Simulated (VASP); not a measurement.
Al2Cu:

```
Al Cu
1.0
     1.43764   -2.50263   -0.02782
    -4.27324   -2.47972    0.02977
     0.13444   -0.07236  -12.89488
Al Cu
8 4
Direct
  0.43157 0.86569 0.48375
  0.99048 0.34559 0.49289
  0.02371 0.66053 0.99013
  0.45870 0.14010 0.01648
  0.99268 0.64834 0.67371
  0.54824 0.18761 0.67811
  0.99246 0.68265 0.33014
  0.51425 0.16410 0.31477
  0.58410 0.83181 0.15455
  0.03400 0.36044 0.17210
  0.53245 0.78918 0.85475
  0.89736 0.32395 0.83863
```

- Program: VASP 6.6.1
- Task: relaxation of cell and atoms
- Functional: PBE
- Potentials or basis: VASP PAW PBE potentials, release 64 (Al, Cu)
- Cutoff: 600 eV
- k mesh: 8 × 4 × 2
- Occupations: gaussian, width 0.2 eV
- Spin: no spin polarisation

At the start: pressure -0.2 GPa; volume 15.32 Å³/atom.

Q: How do energy, volume and symmetry change on relaxing?

A: Over 34 steps the energy falls by 91.2 meV/atom and the volume is 14.74 Å³/atom (-3.8 %); space group P1 (No. 1, to 0.1 Å) before, P-6m2 (No. 187, to 0.1 Å).

The path:
```csv
step,energy change (eV),largest force (eV/Å),pressure (GPa),volume (Å³)
1,0.0000,1.6293,-0.23,183.85
2,-0.5537,0.7956,-1.61,183.24
3,-0.7285,0.5643,-1.98,182.61
4,-0.8465,0.4911,0.74,176.57
5,-0.8571,0.4595,2.10,173.97
6,-0.9508,0.3722,1.52,174.67
7,-1.0081,0.3380,0.79,175.73
8,-1.0408,0.2326,-0.57,178.05
9,-1.0442,0.1949,-1.08,179.02
10,-1.0656,0.1268,-0.09,177.13
11,-1.0671,0.1274,0.21,176.52
12,-1.0751,0.1077,0.17,176.64
13,-1.0835,0.0713,0.07,176.87
14,-1.0839,0.0636,0.01,176.93
15,-1.0869,0.0499,-0.07,177.02
16,-1.0876,0.0533,-0.07,177.09
17,-1.0897,0.0499,0.03,176.75
18,-1.0907,0.0464,0.20,176.42
19,-1.0897,0.0637,0.53,175.76
20,-1.0908,0.0447,0.34,176.23
21,-1.0915,0.0414,0.11,176.41
22,-1.0919,0.0418,0.11,176.52
23,-1.0923,0.0454,-0.10,176.74
24,-1.0924,0.0463,0.12,176.79
25,-1.0925,0.0488,-0.16,176.88
26,-1.0930,0.0428,0.04,176.83
27,-1.0938,0.0330,0.05,176.71
28,-1.0933,0.0545,0.15,176.47
29,-1.0939,0.0359,0.14,176.64
30,-1.0944,0.0348,-0.31,176.92
31,-1.0944,0.0346,-0.11,176.89
32,-1.0944,0.0346,-0.04,176.91
33,-1.0944,0.0346,-0.03,176.92
34,-1.0948,0.0229,-0.03,176.86
```

Final structure:
```
Al Cu
1.0
     1.41465   -2.45019   -0.00029
    -4.26604   -2.46292   -0.00126
     0.00168   -0.00021  -12.69038
Al Cu
8 4
Direct
  0.49453 0.83629 0.49983
  0.99669 0.33639 0.49960
  0.00159 0.66410 0.00038
  0.50426 0.16383 0.99995
  0.99691 0.66764 0.68046
  0.50133 0.16786 0.68045
  0.99642 0.66664 0.31928
  0.49829 0.16681 0.31944
  0.50206 0.83333 0.15885
  0.00448 0.33180 0.15843
  0.49837 0.83200 0.84154
  0.00508 0.33331 0.84179
```

Time and hardware: the PBE cell relaxation behind this (12 atoms in its input) took 71 min of wall time on one MPI rank of Intel Xeon 6975P-C (Granite Rapids). The command was `mpirun -np 1 vasp_std > vasp.out`. The host was shared with other jobs.
